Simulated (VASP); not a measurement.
# Mg24O25 (a cell with a defect) in VASP: a series of runs

Mg24O25 (a cell with a defect) is run at these levels: PBE; tasks: single point.

Everything below comes from runs of VASP 6.6.1. Logs are shortened: lines on timing, memory, paths and dates and some standing lists are left out, and cuts for length are marked.

### Step 1. The cell of the first run

The cell holds a defect, 49 atoms: a = 7.343 Å, b = 7.343 Å, c = 11.263 Å, α = 102.18°, β = 102.18°, γ = 110.64°.

### Step 2. Single point, PBE, collinear spin

Contents of INCAR:

```
SYSTEM = Mg24O25
PREC = Accurate ; ENCUT = 520
EDIFF = 1E-7 ; ISMEAR = 0
SIGMA = 0.05 ; LREAL = Auto
LASPH = .TRUE. ; NELM = 150
ALGO = Normal ; ISIF = 2
LWAVE = .FALSE. ; LCHARG = .TRUE.
ISPIN = 2 ; MAGMOM = 0 0.5 0 0.5 0.5 0 0 0 0 0 0 0 0 0 0 0 0 0 0 0 0 0 0 0 0 0 0 0 0 0 0 0 0 0 0 0 0 0.5 0.5 0 0.5 0 0 0 0 0 0 0 0.5
LORBIT = 11 ; GGA = PE
LELF = .TRUE. ; LVHAR = .TRUE.
NBANDS = 133 ; LUSENCCL = .FALSE.
```

Contents of KPOINTS:

```
regular mesh
0
G
  2 2 2
  0 0 0
```

Contents of POSCAR:

```
Mg24O25
1.0
    5.2295670000     -3.0192920000     -4.1780410000
   -5.2295670000      3.0192920000     -4.1780410000
    5.2295670000      9.0578750000      4.1780400000
Mg O
24 25
Direct
    0.7910606876      0.6263068655      0.1684528080
    0.2887660752      0.1327110698      0.1736916761
    0.6278163026      0.9528806763      0.3311016751
    0.1225274723      0.4524580743      0.3293007423
    0.4617504046      0.2911424530      0.5026504917
    0.9631470761      0.7897254141      0.5058188020
    0.2924905144      0.6261760329      0.6687396467
    0.7878032361      0.1169968190      0.6627023900
    0.1239838164      0.9592380247      0.8367482455
    0.6230730140      0.4581284596      0.8350409647
    0.9475359863      0.2901424424     -0.0088434494
    0.4518045007      0.7892443771     -0.0022000738
    0.8663400343      0.0401459609      0.1613187936
    0.3678246577      0.5386805977      0.1646242652
    0.7069363507      0.3771365840      0.3376502911
    0.2015924819      0.8767602175      0.3360708654
    0.5406207871      0.6969475047      0.4932510719
    0.0384070951      0.2035417837      0.4987618478
    0.3776202345      0.0406729609      0.6693841025
    0.8818558211      0.5398058159      0.6761091108
    0.2062650068      0.3718975530      0.8321112600
    0.7054117178      0.8707304320      0.8303541448
    0.0415300016      0.7128423911      0.0044594146
    0.5368013793      0.2037257657     -0.0018087773
    0.0388524876      0.8796582378      0.1704050039
    0.5432646544      0.3730470502      0.1622518649
    0.8741202278      0.2058284471      0.3314382171
    0.3662924598      0.7167538589      0.3301044720
    0.7264536797      0.5435887122      0.5145331335
    0.2096640723      0.0424599359      0.5037420860
    0.5401749308      0.8687205505      0.6624755648
    0.0413438720      0.3698132933      0.6656340745
    0.3731858845      0.2075882607      0.8343784549
    0.8751089758      0.7089430434      0.8375025283
    0.2027106350      0.5410986314     -0.0035711949
    0.6987612851      0.0365661871     -0.0061239135
    0.6197053134      0.7872858442      0.1633324817
    0.1032318745      0.2862651228      0.1526153105
    0.4629114417      0.1129305062      0.3370027440
    0.9551675812      0.6237551162      0.3356824892
    0.2861092265      0.4566861448      0.5046836174
    0.7905347317      0.9500644777      0.4967936048
    0.1305744546      0.7934040029      0.6732445198
    0.6266230929      0.2888417096      0.6707645313
    0.9543089077      0.1211643560      0.8297503956
    0.4561454781      0.6225186343      0.8327156744
    0.7881184739      0.4601189426      0.0015029750
    0.2892754581      0.9611196402      0.0045735108
    0.4145987346      0.4144147338      0.3335228984
```

Potentials or basis: VASP PAW PBE potentials, release 64 (Mg, O).

Started as:

```bash
> cat potpaw_PBE.64/Mg/POTCAR potpaw_PBE.64/O/POTCAR > POTCAR
> mpirun -np 1 vasp_std > vasp.out
```

OUTCAR:

```text
SYSTEM = Mg24O25
   PREC = Accurate
   ENCUT = 520
   EDIFF = 1E-7
   ISMEAR = 0
   LREAL = Auto
   LASPH = .TRUE.
   NELM = 150
   ISIF = 2
   ISPIN = 2
   LORBIT = 11
   GGA = PE

 ion  position               nearest neighbor table
   1  0.791  0.626  0.168-  47 2.01  37 2.01  40 2.02  26 2.07  25 2.09  16 2.87  23 2.88  13 2.91
                            15 2.92  14 2.93  24 2.95   3 3.41   4 3.48  10 3.49  11 3.51  12 3.52
   2  0.289  0.133  0.174-  48 2.05  38 2.06  39 2.07  25 2.09  26 2.12  49 2.18  14 2.86  15 2.90
                            16 2.90  13 2.90  23 2.92  24 2.96   4 3.36   5 3.44   9 3.52   3 3.54
   3  0.628  0.953  0.331-  39 1.96  37 2.00  42 2.00  28 2.08  27 2.08  18 2.87  13 2.88  17 2.89
                            14 2.90  15 2.94  16 2.99   1 3.41   8 3.47  12 3.49   6 3.52   5 3.53
   4  0.123  0.452  0.329-  40 2.05  38 2.05  41 2.07  27 2.08  28 2.12  49 2.25  14 2.86  13 2.89
                            17 2.89  18 2.92  15 2.93  16 2.94   2 3.36   1 3.48   6 3.52   5 3.52
   5  0.462  0.291  0.503-  44 2.03  39 2.04  41 2.06  30 2.10  29 2.12  49 2.29  17 2.86  15 2.86
                            16 2.90  19 2.90  18 2.93  20 2.94   2 3.44   8 3.45  10 3.48   7 3.51
   6  0.963  0.790  0.506-  43 2.01  42 2.01  40 2.02  29 2.06  30 2.10  16 2.88  19 2.88  15 2.89
                            17 2.90  18 2.91  20 2.93   7 3.43   8 3.45   9 3.46   3 3.52   4 3.52
   7  0.292  0.626  0.669-  41 1.98  43 1.99  46 1.99  31 2.08  32 2.11  22 2.86  20 2.88  19 2.88
                            21 2.90  18 2.95  17 2.96   6 3.43  12 3.44  10 3.48   9 3.50   5 3.51
   8  0.788  0.117  0.663-  45 2.00  44 2.01  42 2.02  31 2.07  32 2.10  18 2.88  19 2.88  22 2.89
                            20 2.90  21 2.92  17 2.93  11 3.44   6 3.45   5 3.45   3 3.47   9 3.49
   9  0.124  0.959  0.837-  43 2.00  45 2.00  48 2.01  34 2.09  33 2.09  24 2.86  21 2.89  20 2.89
[... 53 lines left out ...]
  47  0.788  0.460  0.002-  11 1.99  10 2.00   1 2.01  23 2.10  24 2.11
  48  0.289  0.961  0.005-   9 2.01  12 2.02   2 2.05  23 2.07  24 2.08
  49  0.415  0.414  0.334-   2 2.18  17 2.18  15 2.25   4 2.25   5 2.29  14 2.29

  LATTYP: Found a face centered orthorhombic cell.
 ALAT       =     8.3560820000
 B/A-ratio  =     1.4453146517
 C/A-ratio  =     2.5033582376

  Lattice vectors:

 A1 = (   0.0000000000,  12.0771670000,  -0.0000010000)
 A2 = (   5.2295670000,   9.0578750000,  -4.1780420000)
 A3 = (  -5.2295670000,   3.0192920000,  -4.1780410000)

Analysis of symmetry for initial positions (statically):
=====================================================================
 Subroutine PRICEL returns:
 Original cell was already a primitive cell.

 Routine SETGRP: Setting up the symmetry group for a
 face centered orthorhombic supercell.

 Subroutine GETGRP returns: Found  1 space group operations
 (whereof  1 operations were pure point group operations)
 out of a pool of  8 trial point group operations.

The static configuration has the point symmetry C_1 .

Analysis of symmetry for dynamics (positions and initial velocities):
=====================================================================
 Subroutine PRICEL returns:
 Original cell was already a primitive cell.

 Routine SETGRP: Setting up the symmetry group for a
 face centered orthorhombic supercell.

 Subroutine GETGRP returns: Found  1 space group operations
 (whereof  1 operations were pure point group operations)
 out of a pool of  8 trial point group operations.

The dynamic configuration has the point symmetry C_1 .

Analysis of structural, dynamic, and magnetic symmetry:
=====================================================================
 Subroutine PRICEL returns:
 Original cell was already a primitive cell.

 Routine SETGRP: Setting up the symmetry group for a
 face centered orthorhombic supercell.

 Subroutine GETGRP returns: Found  1 space group operations
 (whereof  1 operations were pure point group operations)
 out of a pool of  8 trial point group operations.

The overall configuration has the point symmetry C_1 .

 Subroutine INISYM returns: Found  1 space group operations
 (whereof  1 operations are pure point group operations),
 and found     1 'primitive' translations

----------------------------------------------------------------------------------------

                                     Primitive cell

  volume of cell :     527.7564

  direct lattice vectors                    reciprocal lattice vectors
     5.229567000 -3.019292000 -4.178041000     0.095610204 -0.000000010 -0.119673311
    -5.229567000  3.019292000 -4.178041000    -0.047805107  0.082800865 -0.119673311
     5.229567000  9.057875000  4.178040000     0.047805109  0.082800875  0.000000000

  length of vectors
     7.343059430  7.343059430 11.262747834     0.153176410  0.153176411  0.095610216
[... 158 lines left out ...]
   EDIFF  = 0.1E-06   stopping-criterion for ELM
   LREAL  =      T    real-space projection
   EDIFFG = 0.1E-05   stopping-criterion for IOM
   NSW    =      0    number of steps for IOM
   IBRION =     -1    ionic relax: 0-MD 1-quasi-New 2-CG
   NFREE  =      0    steps in history (QN), initial steepest desc. (CG)
   ISIF   =      2    stress and relaxation
   ISYM   =      2    0-nonsym 1-usesym 2-fastsym
   POTIM  = 0.5000    time-step for ionic-motion
   TEBEG  =    0.0;   TEEND  =   0.0 temperature during run
   PSTRESS=    0.0 pullay stress
   NELECT =     198.0000    total number of electrons
   NUPDOWN=      -1.0000    fix difference up-down
   EMIN   =  10.00;   EMAX   =-10.00  energy-range for DOS
   EFERMI =   0.00;   METHOD = LEGACY
   ISMEAR =     0;   SIGMA  =   0.05  broadening in eV -4-tet -1-fermi 0-gaus
   EFERMI_NEDOS =   21; number of points for ismear=-14 and -15
   IALGO  =     38    algorithm
   IMIX   =      4    mixing-type and parameters
     AMIX     =   0.40;   BMIX     =  1.00
     AMIX_MAG =   1.60;   BMIX_MAG =  1.00
  volume/ion in A,a.u.               =      10.77        72.68
  Fermi-wavevector in a.u.,A,eV,Ry     =   1.180734  2.231264 18.968327  1.394133
  Thomas-Fermi vector in A             =   2.317021
   LORBIT       =     11    0 simple, 1 ext, 2 COOP (PROOUT), +10 PAW based schemes
   GGA     = PE    functional components
   LHFCALC =     F    Hartree Fock is set to
   AEXX    =    0.0000 exact exchange contribution
   IVDW    =     0    specifies the selected vdW correction
   LEPSILON=     F    determine dielectric tensor
   LRPA    =     F    only Hartree local field effects (RPA)
 spin polarized calculation
 Gauss-broadening in eV      SIGMA  =   0.05
  energy-cutoff  :      520.00
  volume of cell :      527.76
 maximum number of plane-waves:     14248
 NGX is ok and might be reduce to    56

 number of electron     198.0000006 magnetization       2.0000188

 Free energy of the ion-electron system (eV)
  ---------------------------------------------------
  ext. energy  EPLUGINS =         0.00000000
  ---------------------------------------------------
  free energy    TOTEN  =      -285.89179271 eV

  energy without entropy =     -285.89147417  energy(sigma->0) =     -285.89163344

 E-fermi :   2.5071     XC(G=0): -10.1742

 val. band max:        2.4200683236   @ k =   0.5000   0.0000   0.0000
 cond. band min:       2.6002620989   @ k =   0.0000   0.5000   0.5000
 fundamental gap:      0.1801937753
 Fermi energy:         2.5071402099

 spin component 1

 k-point     1 :       0.0000    0.0000    0.0000
  band No.  band energies     occupation
      1     -16.0211      1.00000
      2     -14.7635      1.00000
      3     -14.6258      1.00000
      4     -14.4033      1.00000
      5     -14.2908      1.00000
      6     -14.2576      1.00000
[... 901 lines left out ...]
    110       9.4140      0.00000
    111       9.4255      0.00000
 Fermi energy:         2.5071402099

 spin component 2

 k-point     1 :       0.0000    0.0000    0.0000
  band No.  band energies     occupation
      1     -15.1254      1.00000
      2     -14.6442      1.00000
      3     -14.4967      1.00000
      4     -14.2420      1.00000
      5     -14.1557      1.00000
      6     -14.0386      1.00000
[... 901 lines left out ...]
    110       9.4302      0.00000
    111       9.4550      0.00000
 [bands above 111 left out]

------------------------ aborting loop because EDIFF is reached ----------------------------------------

  FORCE on cell =-STRESS in cart. coord.  units (eV):
  Direction    XX          YY          ZZ          XY          YZ          ZX
  --------------------------------------------------------------------------------------
  -------------------------------------------------------------------------------------
  Total       20.8518751     16.8639738     18.2575432      0.4802109     -0.6514689     -0.3205386
  in kB       63.3026950     51.1961149     55.4267512      1.4578373     -1.9777471     -0.9730998
  external PRESSURE =      56.6418537 kB  Pullay stress =       0.0000000 kB

 VOLUME and BASIS-vectors are now :
 -----------------------------------------------------------------------------
  energy-cutoff  :      520.00
  volume of cell :      527.76
      direct lattice vectors                 reciprocal lattice vectors
     5.229567000 -3.019292000 -4.178041000     0.095610204 -0.000000010 -0.119673311
    -5.229567000  3.019292000 -4.178041000    -0.047805107  0.082800865 -0.119673311
     5.229567000  9.057875000  4.178040000     0.047805109  0.082800875  0.000000000

 POSITION                                       TOTAL-FORCE (eV/Angst)
 -----------------------------------------------------------------------------------
      1.74253      1.02838     -5.21802        -0.005997      0.001085     -0.011870
      1.72443      1.10210     -1.03526         0.001924      0.007774      0.021263
      0.03157      3.98054     -5.22086        -0.003486      0.012459      0.004006
     -0.00329      3.97892     -1.02648         0.000351     -0.016542     -0.002157
      3.52085      4.03783     -1.04552         0.000633     -0.020918     -0.009628
      3.55213      4.05803     -5.21024        -0.005402     -0.002373      0.014854
[... 41 lines left out ...]
     -3.48954      2.06992     -5.20509        -0.001544      0.006558     -0.005030
      1.74514      3.02045     -2.07018        -0.005897      0.005976     -0.004919
 -----------------------------------------------------------------------------------
    total drift:                               -0.004446     -0.005985      0.008297

  FREE ENERGIE OF THE ION-ELECTRON SYSTEM (eV)
  ---------------------------------------------------
  free  energy   TOTEN  =      -285.8917927144 eV

  energy  without entropy=     -285.8914741703  energy(sigma->0) =     -285.89163344

 total charge

# of ion       s       p       d       tot
------------------------------------------
    1        0.158   0.188   0.082   0.428
    2        0.148   0.175   0.078   0.402
    3        0.162   0.194   0.086   0.442
    4        0.149   0.175   0.077   0.402
    5        0.151   0.177   0.077   0.405
    6        0.158   0.187   0.082   0.428
[... 41 lines left out ...]
   48        1.544   3.557   0.000   5.101
   49        1.607   3.283   0.000   4.889
--------------------------------------------------
tot         42.498  93.037   1.968 137.504

 magnetization (x)

# of ion       s       p       d       tot
------------------------------------------
    1       -0.000  -0.000   0.000  -0.000
    2       -0.002  -0.001  -0.000  -0.003
    3        0.000   0.002   0.001   0.003
    4       -0.002  -0.001   0.001  -0.002
    5       -0.002  -0.001   0.001  -0.003
    6       -0.000  -0.000   0.000  -0.000
[... 41 lines left out ...]
   48       -0.000   0.001   0.000   0.001
   49        0.010   0.841   0.000   0.851
--------------------------------------------------
tot          0.021   1.711   0.010   1.743
```

It took 9.4 min on 1 × NVIDIA H100 80GB with 1 thread of AMD EPYC 7R13 (Zen 3), shared host; peak memory 2 GiB.

What came out:

| Item | Value |
| --- | --- |
| Free energy | -285.8918 eV |
| Pressure | 5.7 GPa |
| Largest force | 0.037 eV/Å |
| Band gap on the k mesh | 0.18 eV |
| Net moment | 2.00 μB per cell |
| Site moments | Mg -0.00, +0.00, +0.01 (each value once); O +0.00, +0.18, -0.00, +0.14, +0.08, +0.02, +0.01, +0.15, +0.85 (each value once) μB |
| Valence electrons inside the program's atomic spheres | Mg 0.43, 0.40, 0.44, 0.41, 0.45 (each value once); O 5.11, 5.07, 5.10, 5.08, 4.89 (each value once) |

Forces in eV/Å, atoms in the order of the input:
```
Mg  -0.006  0.001 -0.012
Mg   0.002  0.008  0.021
Mg  -0.003  0.012  0.004
Mg   0.000 -0.017 -0.002
Mg   0.001 -0.021 -0.010
Mg  -0.005 -0.002  0.015
Mg   0.003  0.029 -0.005
Mg  -0.003 -0.003  0.000
Mg   0.001  0.003 -0.002
Mg  -0.007  0.004  0.001
Mg   0.009  0.002 -0.006
Mg  -0.002  0.004  0.002
Mg   0.008 -0.003 -0.004
Mg  -0.015  0.009  0.008
Mg   0.000  0.036  0.006
Mg  -0.008 -0.011 -0.009
Mg   0.007  0.000 -0.014
Mg   0.000 -0.010  0.012
Mg  -0.002 -0.009  0.001
Mg  -0.009 -0.011 -0.001
Mg   0.007  0.004 -0.004
Mg  -0.003  0.006  0.003
Mg   0.005  0.000 -0.005
Mg   0.007 -0.020  0.005
O   -0.003 -0.009  0.006
O   -0.001  0.036  0.009
O    0.004  0.003 -0.010
O    0.004  0.001 -0.016
O    0.000  0.003  0.008
O   -0.004  0.004  0.003
O   -0.008 -0.004  0.009
O   -0.004 -0.001 -0.009
O    0.004  0.001 -0.001
O   -0.002 -0.009  0.001
O    0.008 -0.007  0.000
O    0.000  0.006 -0.005
O    0.011  0.005 -0.004
O   -0.008 -0.008  0.007
O    0.019 -0.012  0.007
O   -0.002 -0.005 -0.001
O    0.006 -0.022 -0.007
O   -0.008  0.001 -0.009
O    0.008 -0.004  0.007
O    0.004  0.003  0.001
O   -0.002  0.000 -0.002
O    0.003 -0.007  0.000
O   -0.005  0.002  0.013
O   -0.002  0.007 -0.005
O   -0.006  0.006 -0.005
```

Stress tensor (GPa, compression positive):
```
 6.33  0.15 -0.10
 0.15  5.12 -0.20
-0.10 -0.20  5.54
```

Levels at points of the mesh, in eV from the valence-band top:
Spin up:
```csv
k point,band 97,band 98,band 99,band 100,band 101,band 102,band 103,band 104
"(0.00, 0.00, 0.00)",-0.67,-0.51,-0.36,-0.27,3.29,5.63,5.64,6.75
"(0.50, 0.00, 0.00)",-0.78,-0.67,-0.47,-0.26,4.78,4.89,5.51,5.69
"(0.00, 0.50, 0.50)",-0.76,-0.74,-0.65,-0.48,4.78,4.91,5.57,5.69
"(0.00, 0.50, 0.00)",-0.76,-0.76,-0.64,-0.49,4.79,4.91,5.58,5.67
"(0.50, 0.00, 0.50)",-0.74,-0.61,-0.52,-0.27,4.78,4.89,5.52,5.69
"(0.50, 0.50, 0.00)",-0.79,-0.77,-0.64,-0.48,5.14,5.27,6.30,6.31
"(0.00, 0.00, 0.50)",-0.58,-0.50,-0.48,-0.27,4.03,4.19,6.65,6.66
"(0.50, 0.50, 0.50)",-0.73,-0.71,-0.65,-0.48,5.54,5.63,5.63,5.72
```
Spin down:
```csv
k point,band 94,band 95,band 96,band 97,band 98,band 99,band 100,band 101,band 102,band 103
"(0.00, 0.00, 0.00)",-0.97,-0.91,-0.83,-0.32,-0.02,0.53,0.77,3.31,5.66,5.66
"(0.50, 0.00, 0.00)",-0.81,-0.79,-0.78,-0.75,0.00,0.52,0.77,4.81,4.91,5.53
"(0.00, 0.50, 0.50)",-0.79,-0.78,-0.76,-0.69,-0.18,0.18,0.53,4.81,4.93,5.60
"(0.00, 0.50, 0.00)",-0.79,-0.79,-0.74,-0.71,-0.18,0.18,0.52,4.81,4.92,5.61
"(0.50, 0.00, 0.50)",-0.82,-0.80,-0.77,-0.73,-0.02,0.54,0.77,4.81,4.90,5.54
"(0.50, 0.50, 0.00)",-0.81,-0.78,-0.78,-0.72,-0.19,0.19,0.54,5.17,5.28,6.31
"(0.00, 0.00, 0.50)",-1.01,-0.93,-0.52,-0.45,-0.01,0.50,0.77,4.05,4.21,6.66
"(0.50, 0.50, 0.50)",-0.72,-0.69,-0.69,-0.66,-0.18,0.20,0.54,5.55,5.64,5.67
```

Caveat: the k points lie up to 0.48 Å⁻¹ apart.

(Part 1 of 2 ends here.)
